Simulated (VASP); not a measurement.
# ZnSe (Imm2) in VASP: notebook

The runs below take ZnSe through single point, with PBE.

Everything below comes from runs of VASP 6.6.1. Logs are shortened: lines on timing, memory, paths and dates and some standing lists are left out, and cuts for length are marked.

**1. The cell of the first run**

The structure is orthorhombic, space group Imm2 (No. 44). The conventional cell has a = 4.029 Å, b = 4.094 Å, c = 5.790 Å, α = 90.00°, β = 90.00°, γ = 90.00°. Within 3.3 Å of Zn (site symmetry mm2) lie 4 Se at 2.49 to 2.50 Å. Se (site symmetry mm2) has 4 Zn at 2.49 to 2.50 Å within 3.3 Å.

**2. Single point, PBE (strained cell)**

INCAR

```
PREC = Accurate
ENCUT = 500
EDIFF = 1E-6
ISMEAR = 0
SIGMA = 0.02
LREAL = F
LASPH = T
NELM = 120
ALGO = Normal
ISIF = 2
LWAVE = F
LCHARG = T
GGA = PE
LELF = T
LVHAR = T
NBANDS = 16
GGA_COMPAT = F
```

KPOINTS

```
Automatic mesh
0
Gamma
  8 8 8
```

POSCAR

```
ZnSe
1.0
   -0.0229317281      2.8721989447      2.8951306728
    2.8721989447     -0.0229317281      2.8951306728
    2.8492672166      2.8492672166      0.0000000000
Zn Se
1 1
Direct
   -0.0012000130     -0.0012000130      0.0012000130
    0.2512000130      0.2512000130      0.2487999870
```

Potentials or basis: VASP PAW PBE potentials, release 64 (Zn, Se).

Started as:

```sh
> cat potpaw_PBE.64/Zn/POTCAR potpaw_PBE.64/Se/POTCAR > POTCAR
> mpirun -np 1 vasp_std > vasp.out
```

OUTCAR:

```text
PREC = Accurate
   ENCUT = 500
   EDIFF = 1E-6
   ISMEAR = 0
   LREAL = F
   LASPH = T
   NELM = 120
   ISIF = 2
   GGA = PE

 ion  position               nearest neighbor table
   1  0.999  0.999  0.001-   2 2.49   2 2.49   2 2.50   2 2.50
   2  0.251  0.251  0.249-   1 2.49   1 2.49   1 2.50   1 2.50

  LATTYP: Found a body centered orthorhombic cell.
 ALAT       =     4.0294723405
 B/A-ratio  =     1.0160965795
 C/A-ratio  =     1.4369775634

  Lattice vectors:

 A1 = (   0.0229317281,  -2.8721989447,  -2.8951306728)
 A2 = (  -0.0229317281,   2.8721989447,  -2.8951306728)
 A3 = (   2.8721989447,  -0.0229317281,   2.8951306728)

Analysis of symmetry for initial positions (statically):
=====================================================================
 Subroutine PRICEL returns:
 Original cell was already a primitive cell.

 Routine SETGRP: Setting up the symmetry group for a
 body centered orthorhombic supercell.

 Subroutine GETGRP returns: Found  4 space group operations
 (whereof  4 operations were pure point group operations)
 out of a pool of  8 trial point group operations.

The static configuration has the point symmetry C_2v.

Analysis of symmetry for dynamics (positions and initial velocities):
=====================================================================
 Subroutine PRICEL returns:
 Original cell was already a primitive cell.

 Routine SETGRP: Setting up the symmetry group for a
 body centered orthorhombic supercell.

 Subroutine GETGRP returns: Found  4 space group operations
 (whereof  4 operations were pure point group operations)
 out of a pool of  8 trial point group operations.

The dynamic configuration has the point symmetry C_2v.

 Subroutine INISYM returns: Found  4 space group operations
 (whereof  4 operations are pure point group operations),
 and found     1 'primitive' translations

----------------------------------------------------------------------------------------

                                     Primitive cell

  volume of cell :      47.7639

  direct lattice vectors                    reciprocal lattice vectors
    -0.022931728  2.872198945  2.895130673    -0.172703776  0.172703776  0.172703776
     2.872198945 -0.022931728  2.895130673     0.172703776 -0.172703776  0.172703776
     2.849267217  2.849267217  0.000000000     0.175483716  0.175483716 -0.172703776

  length of vectors
[... 81 lines left out ...]
   NELM   =    120;   NELMIN=  2; NELMDL= -5     # of ELM steps
   EDIFF  = 0.1E-05   stopping-criterion for ELM
   LREAL  =      F    real-space projection
   EDIFFG = 0.1E-04   stopping-criterion for IOM
   NSW    =      0    number of steps for IOM
   IBRION =     -1    ionic relax: 0-MD 1-quasi-New 2-CG
   NFREE  =      0    steps in history (QN), initial steepest desc. (CG)
   ISIF   =      2    stress and relaxation
   ISYM   =      2    0-nonsym 1-usesym 2-fastsym
   POTIM  = 0.5000    time-step for ionic-motion
   TEBEG  =    0.0;   TEEND  =   0.0 temperature during run
   PSTRESS=    0.0 pullay stress
   NELECT =      18.0000    total number of electrons
   NUPDOWN=      -1.0000    fix difference up-down
   EMIN   =  10.00;   EMAX   =-10.00  energy-range for DOS
   EFERMI =   0.00;   METHOD = LEGACY
   ISMEAR =     0;   SIGMA  =   0.02  broadening in eV -4-tet -1-fermi 0-gaus
   EFERMI_NEDOS =   21; number of points for ismear=-14 and -15
   IALGO  =     38    algorithm
   IMIX   =      4    mixing-type and parameters
     AMIX     =   0.40;   BMIX     =  1.00
     AMIX_MAG =   1.60;   BMIX_MAG =  1.00
  volume/ion in A,a.u.               =      23.88       161.16
  Fermi-wavevector in a.u.,A,eV,Ry     =   1.182495  2.234591 19.024937  1.398293
  Thomas-Fermi vector in A             =   2.318748
   LORBIT       =      0    0 simple, 1 ext, 2 COOP (PROOUT), +10 PAW based schemes
   GGA     = PE    functional components
   LHFCALC =     F    Hartree Fock is set to
   AEXX    =    0.0000 exact exchange contribution
   IVDW    =     0    specifies the selected vdW correction
   LEPSILON=     F    determine dielectric tensor
   LRPA    =     F    only Hartree local field effects (RPA)
 non-spin polarized calculation
 Gauss-broadening in eV      SIGMA  =   0.02
  energy-cutoff  :      500.00
  volume of cell :       47.76
 maximum number of plane-waves:      1243
 NGX is ok and might be reduce to    30
   NGX = 15   NGY = 15   NGZ = 15

 number of electron      18.0000008 magnetization

 Free energy of the ion-electron system (eV)
  ---------------------------------------------------
  ext. energy  EPLUGINS =         0.00000000
  ---------------------------------------------------
  free energy    TOTEN  =        -6.02993196 eV

  energy without entropy =       -6.02993196  energy(sigma->0) =       -6.02993196

 E-fermi :   1.3680     XC(G=0):  -9.1032

 val. band max:        1.2636640981   @ k =   0.0000   0.0000   0.0000
 cond. band min:       2.3080884559   @ k =   0.0000   0.0000   0.0000
 fundamental gap:      1.0444243577
 Fermi energy:         1.3679850321

 k-point     1 :       0.0000    0.0000    0.0000
  band No.  band energies     occupation
      1     -11.7498      2.00000
      2      -5.1733      2.00000
      3      -5.1719      2.00000
      4      -5.1674      2.00000
      5      -4.8442      2.00000
      6      -4.8432      2.00000
[... 433 lines left out ...]
      3      -5.1122      2.00000
      4      -5.1056      2.00000
      5      -4.8572      2.00000
      6      -4.8321      2.00000
[... 8 lines left out ...]
     15      12.6390      0.00000
     16      13.1838      0.00000

 [... further k-points ...]

------------------------ aborting loop because EDIFF is reached ----------------------------------------

  FORCE on cell =-STRESS in cart. coord.  units (eV):
  Direction    XX          YY          ZZ          XY          YZ          ZX
  --------------------------------------------------------------------------------------
  -------------------------------------------------------------------------------------
  Total       -0.1411249     -0.1411249     -0.2259402      0.1769441      0.0000000      0.0000000
  in kB       -4.7338533     -4.7338533     -7.5788720      5.9353605      0.0000000      0.0000000
  external PRESSURE =      -5.6821929 kB  Pullay stress =       0.0000000 kB

 VOLUME and BASIS-vectors are now :
 -----------------------------------------------------------------------------
  energy-cutoff  :      500.00
  volume of cell :       47.76
      direct lattice vectors                 reciprocal lattice vectors
    -0.022931728  2.872198945  2.895130673    -0.172703776  0.172703776  0.172703776
     2.872198945 -0.022931728  2.895130673     0.172703776 -0.172703776  0.172703776
     2.849267217  2.849267217  0.000000000     0.175483716  0.175483716 -0.172703776

 POSITION                                       TOTAL-FORCE (eV/Angst)
 -----------------------------------------------------------------------------------
      2.84927      2.84927      5.78331        -0.000000     -0.000000     -0.001041
      1.42463      1.42463      1.45451         0.000000      0.000000      0.001041
 -----------------------------------------------------------------------------------
    total drift:                               -0.000000     -0.000000      0.000083

  FREE ENERGIE OF THE ION-ELECTRON SYSTEM (eV)
  ---------------------------------------------------
  free  energy   TOTEN  =        -6.0299319604 eV

  energy  without entropy=       -6.0299319604  energy(sigma->0) =       -6.02993196
```

OSZICAR:

```text
N       E                     dE             d eps       ncg     rms          rms(c)
DAV:   1     0.850783376811E+02    0.85078E+02   -0.85437E+03  3040   0.123E+03
DAV:   2    -0.879149196877E+00   -0.85957E+02   -0.80909E+02  3400   0.243E+02
DAV:   3    -0.627758620039E+01   -0.53984E+01   -0.53775E+01  3800   0.598E+01
DAV:   4    -0.632089155361E+01   -0.43305E-01   -0.43301E-01  3616   0.575E+00
DAV:   5    -0.632110373760E+01   -0.21218E-03   -0.21218E-03  3880   0.364E-01    0.436E+00
DAV:   6    -0.604770217617E+01    0.27340E+00   -0.53467E-01  4528   0.229E+01    0.335E+00
DAV:   7    -0.602969254172E+01    0.18010E-01   -0.14748E-01  3528   0.337E+00    0.144E+00
DAV:   8    -0.602955588970E+01    0.13665E-03   -0.41799E-03  3744   0.597E-01    0.429E-01
DAV:   9    -0.602982663912E+01   -0.27075E-03   -0.10542E-03  3608   0.241E-01    0.682E-02
DAV:  10    -0.602992570858E+01   -0.99069E-04   -0.14239E-04  3928   0.890E-02    0.168E-02
DAV:  11    -0.602993063283E+01   -0.49242E-05   -0.26557E-05  3552   0.375E-02    0.489E-03
DAV:  12    -0.602993185341E+01   -0.12206E-05   -0.31094E-06  4040   0.117E-02    0.332E-03
DAV:  13    -0.602993196043E+01   -0.10701E-06   -0.64217E-07  2984   0.638E-03
   1 F= -.60299320E+01 E0= -.60299320E+01  d E =-.336723E-16
```

stdout:

```text
POSCAR found type information on POSCAR ZnSe
 POSCAR found :  2 types and       2 ions
 scaLAPACK will be used
 LDA part: xc-table for (Slater+PW92), standard interpolation
 POSCAR, INCAR and KPOINTS ok, starting setup
 FFT: planning ... GRIDC
 FFT: planning ... GRID_SOFT
 FFT: planning ... GRID
 WAVECAR not read
 entering main loop
```

It took 56 s on 1 thread of Intel Xeon 8481C, shared host; peak memory 0.22 GiB.

Results:

```
Free energy            : -6.0299 eV
Pressure               : -0.6 GPa
Band gap on the k mesh : 1.04 eV
```

Levels at points of the mesh, in eV from the valence-band top:
```
           k point  band 6  band 7  band 8  band 9  band 10  band 11  band 12  band 13
(0.00, 0.00, 0.00)   -6.11   -0.08   -0.07    0.00     1.04     5.67     5.77     5.85
(0.50, 0.00, 0.00)   -5.97   -4.99   -0.87   -0.78     2.46     6.33     6.43     8.37
(0.50, 0.50, 0.00)   -5.95   -4.63   -2.12   -1.97     3.03     3.48    10.30    10.86
(0.00, 0.00, 0.50)   -5.96   -4.96   -0.88   -0.88     2.35     6.28     6.30     8.38
(0.50, 0.00, 0.50)   -5.94   -4.58   -2.09   -2.08     3.03     3.38    10.33    10.82
```

Caveat: the cell differs from its parent crystal (strained cell).

**3. Single point, PBE (strained cell)**

INCAR

```
ALGO = Normal ; EDIFF = 1E-6
ENCUT = 500 ; GGA = PE
GGA_COMPAT = False ; ISIF = 2
ISMEAR = 0 ; LASPH = True
LCHARG = False ; LREAL = False
LWAVE = False ; NBANDS = 16
NELM = 120 ; PREC = Accurate
SIGMA = 0.02
```

KPOINTS

```
k-points
0
Gamma
  8 8 8
```

POSCAR

```
ZnSe
1.0
   -0.0236935273      2.8714371456      2.8951306728
    2.8714371456     -0.0236935273      2.8951306728
    2.8477436183      2.8477436183      0.0000000000
Zn Se
1 1
Direct
   -0.0012229004     -0.0012229004      0.0012229004
    0.2512229004      0.2512229004      0.2487770996
```

Potentials or basis: VASP PAW PBE potentials, release 64 (Zn, Se).

Started as:

```sh
> cat potpaw_PBE.64/Zn/POTCAR potpaw_PBE.64/Se/POTCAR > POTCAR
> mpirun -np 1 vasp_std > vasp.out
```

Wall time 56 s (1 thread of Intel Xeon 8481C, shared host); peak memory 0.22 GiB.

The run converged. Its results:

* Free energy: -6.0299 eV
* Pressure: -0.5 GPa
* Band gap on the k mesh: 1.04 eV

Forces in eV/Å, atoms in the order of the input:
```
Zn   0.000  0.000 -0.002
Se   0.000  0.000  0.002
```

Stress tensor (GPa, compression positive):
```
-0.44  0.62  0.00
 0.62 -0.44  0.00
 0.00  0.00 -0.74
```

Levels at points of the mesh, in eV from the valence-band top:
```
           k point  band 6  band 7  band 8  band 9  band 10  band 11  band 12  band 13
(0.00, 0.00, 0.00)   -6.11   -0.09   -0.08    0.00     1.04     5.66     5.77     5.85
(0.50, 0.00, 0.00)   -5.97   -5.00   -0.87   -0.78     2.46     6.32     6.43     8.37
(0.50, 0.50, 0.00)   -5.95   -4.63   -2.12   -1.97     3.02     3.49    10.30    10.86
(0.00, 0.00, 0.50)   -5.96   -4.97   -0.88   -0.88     2.35     6.28     6.30     8.38
(0.50, 0.00, 0.50)   -5.95   -4.59   -2.09   -2.08     3.02     3.37    10.33    10.82
```

Caveat: the cell differs from its parent crystal (strained cell).

**4. Single point, PBE**

INCAR

```
PREC     = Accurate       # precision mode
ENCUT    = 500            # plane-wave cutoff, eV
EDIFF    = 1E-6           # SCF threshold, eV
ISMEAR   = 0              # smearing method
SIGMA    = 0.01           # smearing width, eV
LREAL    = F              # projectors in reciprocal space
LASPH    = T              # aspherical terms in the spheres
NELM     = 120            # most SCF steps
ALGO     = Normal         # electronic algorithm
ISIF     = 2              # what is computed and relaxed
LWAVE    = F              # write WAVECAR
LCHARG   = F              # write CHGCAR
GGA      = PE             # functional
NBANDS   = 16             # bands
GGA_COMPAT= F
```

KPOINTS

```
regular mesh
0
Gamma
  8 8 8
```

POSCAR

```
ZnSe
1.0
   -0.0240276635      2.8711030093      2.8951306728
    2.8711030093     -0.0240276635      2.8951306728
    2.8470753458      2.8470753458      0.0000000000
Zn Se
1 1
Direct
   -0.0012438515     -0.0012438515      0.0012438515
    0.2512438515      0.2512438515      0.2487561485
```

Potentials or basis: VASP PAW PBE potentials, release 64 (Zn, Se).

Started as:

```sh
> cat potpaw_PBE.64/Zn/POTCAR potpaw_PBE.64/Se/POTCAR > POTCAR
> mpirun -np 1 vasp_std > vasp.out
```

OUTCAR:

```text
PREC = Accurate
   ENCUT = 500
   EDIFF = 1E-6
   ISMEAR = 0
   LREAL = F
   LASPH = T
   NELM = 120
   ISIF = 2
   GGA = PE

 ion  position               nearest neighbor table
   1  0.999  0.999  0.001-   2 2.49   2 2.49   2 2.50   2 2.50
   2  0.251  0.251  0.249-   1 2.49   1 2.49   1 2.50   1 2.50

  LATTYP: Found a body centered orthorhombic cell.
 ALAT       =     4.0263725671
 B/A-ratio  =     1.0168788392
 C/A-ratio  =     1.4380838457

  Lattice vectors:

 A1 = (   0.0240276635,  -2.8711030093,  -2.8951306728)
 A2 = (  -0.0240276635,   2.8711030093,  -2.8951306728)
 A3 = (   2.8711030093,  -0.0240276635,   2.8951306728)

Analysis of symmetry for initial positions (statically):
=====================================================================
 Subroutine PRICEL returns:
 Original cell was already a primitive cell.

 Routine SETGRP: Setting up the symmetry group for a
 body centered orthorhombic supercell.

 Subroutine GETGRP returns: Found  4 space group operations
 (whereof  4 operations were pure point group operations)
 out of a pool of  8 trial point group operations.

[... 160 lines left out ...]

  energy without entropy =       -6.02989716  energy(sigma->0) =       -6.02989716

 E-fermi :   1.3748     XC(G=0):  -9.1067

 val. band max:        1.2723690858   @ k =   0.0000   0.0000   0.0000
 cond. band min:       2.3170700829   @ k =   0.0000   0.0000   0.0000
 fundamental gap:      1.0447009971
 Fermi energy:         1.3747785348

 k-point     1 :       0.0000    0.0000    0.0000
  band No.  band energies     occupation
      1     -11.7481      2.00000
      2      -5.1696      2.00000
      3      -5.1681      2.00000
      4      -5.1635      2.00000
      5      -4.8398      2.00000
      6      -4.8387      2.00000
[... 433 lines left out ...]
      3      -5.1084      2.00000
      4      -5.1017      2.00000
      5      -4.8528      2.00000
      6      -4.8276      2.00000
[... 8 lines left out ...]
     15      12.6459      0.00000
     16      13.1955      0.00000

 [... further k-points ...]

------------------------ aborting loop because EDIFF is reached ----------------------------------------

  FORCE on cell =-STRESS in cart. coord.  units (eV):
  Direction    XX          YY          ZZ          XY          YZ          ZX
  --------------------------------------------------------------------------------------
  -------------------------------------------------------------------------------------
  Total       -0.1272688     -0.1272688     -0.2162009      0.1864252      0.0000000      0.0000000
  in kB       -4.2723548     -4.2723548     -7.2577624      6.2582059      0.0000000      0.0000000
  external PRESSURE =      -5.2674906 kB  Pullay stress =       0.0000000 kB

 VOLUME and BASIS-vectors are now :
 -----------------------------------------------------------------------------
  energy-cutoff  :      500.00
  volume of cell :       47.73
      direct lattice vectors                 reciprocal lattice vectors
    -0.024027664  2.871103009  2.895130673    -0.172703776  0.172703776  0.172703776
     2.871103009 -0.024027664  2.895130673     0.172703776 -0.172703776  0.172703776
     2.847075346  2.847075346  0.000000000     0.175618816  0.175618816 -0.172703776

 POSITION                                       TOTAL-FORCE (eV/Angst)
 -----------------------------------------------------------------------------------
      2.84708      2.84708      5.78306         0.000000      0.000000     -0.002155
      1.42354      1.42354      1.45477         0.000000      0.000000      0.002155
 -----------------------------------------------------------------------------------
    total drift:                               -0.000000     -0.000000      0.000211

  FREE ENERGIE OF THE ION-ELECTRON SYSTEM (eV)
  ---------------------------------------------------
  free  energy   TOTEN  =        -6.0298971610 eV

  energy  without entropy=       -6.0298971610  energy(sigma->0) =       -6.02989716
```

stdout:

```text
POSCAR found type information on POSCAR ZnSe
 POSCAR found :  2 types and       2 ions
 scaLAPACK will be used
 LDA part: xc-table for (Slater+PW92), standard interpolation
 POSCAR, INCAR and KPOINTS ok, starting setup
 FFT: planning ... GRIDC
 FFT: planning ... GRID_SOFT
 FFT: planning ... GRID
 WAVECAR not read
 entering main loop
```

It took 81 s on 1 thread of Intel Xeon 8481C, shared host; peak memory 0.22 GiB.

What came out:

| Item | Value |
| --- | --- |
| Free energy | -6.0299 eV |
| Pressure | -0.5 GPa |
| Band gap on the k mesh | 1.04 eV |

Forces on the atoms (eV/Å):
```
Zn   0.000  0.000 -0.002
Se   0.000  0.000  0.002
```

Levels at points of the mesh, in eV from the valence-band top:
```csv
k point,band 7,band 8,band 9,band 10,band 11,band 12
"(0.00, 0.00, 0.00)",-0.09,-0.08,0.00,1.04,5.66,5.76
"(0.50, 0.00, 0.00)",-5.00,-0.87,-0.78,2.46,6.32,6.43
"(0.50, 0.50, 0.00)",-4.63,-2.13,-1.97,3.02,3.49,10.30
"(0.00, 0.00, 0.50)",-4.97,-0.88,-0.88,2.35,6.28,6.30
"(0.50, 0.00, 0.50)",-4.59,-2.10,-2.08,3.02,3.37,10.33
```

**5. Summary**

| cell | smearing | gap on the mesh (eV) | pressure (GPa) |
| --- | --- | --- | --- |
| a = 4.078, b = 4.078, c = 4.029 Å, angles 60.4, 60.4, 60.3°, 2 atoms | gaussian 0.02 eV | 1.04 | -0.6 |
| a = 4.078, b = 4.078, c = 4.027 Å, angles 60.4, 60.4, 60.3°, 2 atoms | gaussian 0.02 eV | 1.04 | -0.5 |
| a = 4.077, b = 4.077, c = 4.026 Å, angles 60.4, 60.4, 60.3°, 2 atoms | gaussian 0.01 eV | 1.04 | -0.5 |

Alike in all rows: task single point; level PBE; potentials or basis VASP PAW PBE potentials, release 64 (Zn, Se); no spin polarisation; k mesh 8 × 8 × 8; cutoff (eV) 500.

Total energies depend on the potentials used, so only differences within one code and one set of settings carry meaning.
